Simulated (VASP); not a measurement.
Crystal: Ga2AsP.

```
P As Ga
1.0
     3.91839    0.00000    0.00000
    -1.95919    3.39343    0.00000
     0.00000    0.00000    6.45881
P As Ga
1 1 2
Direct
  0.66667 0.33333 0.99987
  0.33333 0.66667 0.49884
  0.66667 0.33333 0.63292
  0.33333 0.66667 0.11837
```

Base run:

```yaml
Program: VASP 6.6.1
Functional: PBE
Potentials_or_basis: VASP PAW PBE potentials, release 64 (P, As, Ga_d)
Cutoff: 500 eV
k_mesh: 6 × 6 × 4, shifted
Occupations: gaussian, width 0.01 eV
Spin: no spin polarisation
```

Its results: band gap on the k mesh 1.01 eV; pressure 2.7 GPa; largest force 0.065 eV/Å.

The run is repeated on the same cell with these changes: k mesh from 6 × 6 × 4, shifted to 6 × 6 × 4, through Γ. What comes out?

Band gap on the k mesh 0.88 eV; pressure 2.7 GPa; largest force 0.068 eV/Å.

Caveats: a shifted mesh leaves out Γ, where band edges can lie (at least some runs).

A k mesh can miss the band edges.

Of two timed runs behind this (PBE single point; inputs of 4 atoms), the shorter took 58 s of wall time and the longer 71 s, on one MPI rank of Intel Xeon (Emerald Rapids). Launch command: `mpirun -np 1 vasp_std > vasp.out`. The hosts were shared, so the times are rough.
